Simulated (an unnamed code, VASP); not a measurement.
**Two plane-wave programs on CuO**

```
CELL_PARAMETERS angstrom
1.99097 -2.15355 0.00000
1.99097 2.15355 0.00000
0.00000 0.00000 5.15593
ATOMIC_POSITIONS crystal
Cu 0.50000 0.00000 0.00000
Cu 0.00000 0.50000 0.50000
O 0.50000 0.50000 0.25000
O 0.50000 0.50000 0.75000
```

Alike in both runs: functional r2SCAN; k mesh 5 × 5 × 3; occupations fermi-dirac, width 0.05 eV; no spin polarisation.

|  | VASP | unnamed code |
| --- | --- | --- |
| version | VASP 6.6.1 | unnamed code |
| potentials or method | VASP PAW PBE potentials, release 64 (Cu_sv_GW, O) | unnamed-code PAW |
| plane-wave cutoff (eV) | 900 | 500 |
| valence electrons in the cell | 50 | 50 |
| task | single point | projected density of states |

```tsv
	VASP	unnamed code	unnamed code less VASP
gap on the k mesh at the Fermi level (eV)	none	none	-
pressure (GPa)	-5.2	-5.1	+0.18
traceless stress, the component that is largest in VASP (GPa)	-0.79	-0.75	+0.039
```

VASP's potentials were made for PBE, not for r2SCAN. A gap of «none» marks a metal or a gap that the smearing closes. The functional is the same, so the differences come from potentials, cutoffs and numerics.

The k mesh is coarse, so the values compare programs but aren't converged.

Time and hardware:

|  | VASP | unnamed code |
| --- | --- | --- |
| wall time | not given | 6 s |
| run on | 1 core | 2 threads |
| processor | Intel Xeon 6975P-C (Granite Rapids) | Arm Neoverse V1 |
| launch command | `mpirun -np 1 vasp_std > vasp.out` | `dft run input.yaml --threads 2 --pin off --max-ram 5632MiB --backend cpu --events-out ev --progress --plain --runs-dir out` |

Each run was timed once on a shared host, so it is rough. A run may also have computed things that aren't shown. The unnamed code was a development build.
